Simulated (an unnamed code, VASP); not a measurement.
One calculation of Rh, two programs

```
Rh
1.0
     2.73098    0.00000    0.00000
    -1.36549    2.36510    0.00000
     0.00000    0.00000    4.29563
Rh
2
Direct
  0.66667 0.33333 0.75000
  0.33333 0.66667 0.25000
```

Change from the starting cell: strain +0.000 along x and y, -0.030 along z, atoms carried along.

Alike in both runs: task single point; functional PBEsol; k mesh 18 × 18 × 12; occupations gaussian, width 0.15 eV; no spin polarisation.

```csv
,VASP,unnamed code
version,VASP 6.6.1,unnamed code
potentials or method,"VASP PAW PBE potentials, release 64 (Rh_pv)","scalar-relativistic, plane waves, PAW"
plane-wave cutoff (eV),520,420
valence electrons in the cell,30,34
```

|  | VASP | unnamed code | unnamed code less VASP |
| --- | --- | --- | --- |
| gap on the k mesh at the Fermi level (eV) | none | none | - |
| pressure (GPa) | -6.1 | -6.1 | +0.08 |
| traceless stress, the component that is largest in VASP (GPa) | 4.33 | 4.33 | -0.007 |

VASP's potentials were made for PBE, not for PBEsol. A gap of «none» marks a metal or a gap that the smearing closes. VASP's potentials hold 30 valence electrons a cell and the unnamed code's 34, so a difference there can come from the potentials and not from the codes.

Run times:

- unnamed code: 5.8 s of wall time on 1 thread of an AMD EPYC 7R43 (Zen 3), started by `dft run input.yaml --threads 1 --pin off --max-ram 2560MiB --backend cpu --events-out ev --progress --plain --runs-dir out`.

Each time is that of a single run on a host shared with other jobs, which can slow it. A time includes anything else that the run computed. The unnamed code was a development build. These times show the scale of the cost.
